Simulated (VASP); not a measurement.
Wanted: the native input for a VASP 6.6.1 run.

* Task: single point
* Functional: PBE
* Potentials or basis: VASP PAW PBE potentials, release 64 (Si, F)
* Cutoff: 600 eV
* k mesh: 6 × 6 × 6
* Occupations: gaussian, width 0.1 eV
* Spin: no spin polarisation
* Dipole correction: no
* Further INCAR settings: ALGO = Normal; EDIFF = 1e-06; NBANDS = 12

The structure of SiF lies in POSCAR:

```
SiF
1.0
    0.0000000000      2.2713205400      2.2713205400
    2.2713205400      0.0000000000      2.2713205400
    2.2713205400      2.2713205400      0.0000000000
Si F
1 1
Direct
    0.5000000000      0.5000000000      0.5000000000
    0.0000000000      0.0000000000      0.0000000000
```

The cell was generated, and may not be a known phase.

The input as run:

INCAR

```
SYSTEM = SiF
PREC     = Accurate       ! precision mode
ENCUT    = 600            ! plane-wave cutoff, eV
EDIFF    = 1E-6           ! SCF threshold, eV
ISMEAR   = 0              ! smearing method
SIGMA    = 0.1            ! smearing width, eV
LREAL    = .False.        ! projectors in reciprocal space
LASPH    = .True.         ! aspherical terms in the spheres
NELM     = 120            ! most SCF steps
ALGO     = Normal         ! electronic algorithm
ISIF     = 2              ! what is computed and relaxed
LWAVE    = .False.        ! write WAVECAR
LCHARG   = .True.         ! write CHGCAR
GGA      = PE             ! functional
LELF     = .True.         ! ELF
LVHAR    = .True.       
NBANDS   = 12             ! bands
GGA_COMPAT= .False.
```

KPOINTS

```
Automatic mesh
0
Gamma
  6 6 6
  0 0 0
```

Potentials or basis: VASP PAW PBE potentials, release 64 (Si, F).

Command:

```sh
$ cat potpaw_PBE.64/Si/POTCAR potpaw_PBE.64/F/POTCAR > POTCAR
$ mpirun -np 1 vasp_std > vasp.out
```

Results of the run:

| Quantity | Value |
| --- | --- |
| Pressure | 38.7 GPa |
| Band gap on the k mesh | zero (an odd number of electrons rules out a gap without spin polarisation) |

Caveat: the k points lie up to 0.40 Å⁻¹ apart, too coarse for converged energies and pressures of a metal; an odd number of electrons without spin polarisation forces a metal; a magnetic or distorted state may lie lower.

Wall time 11 s on 1 thread of Intel(R) Xeon(R) Processor (Emerald Rapids), on a shared host, peak memory 0.14 GiB.
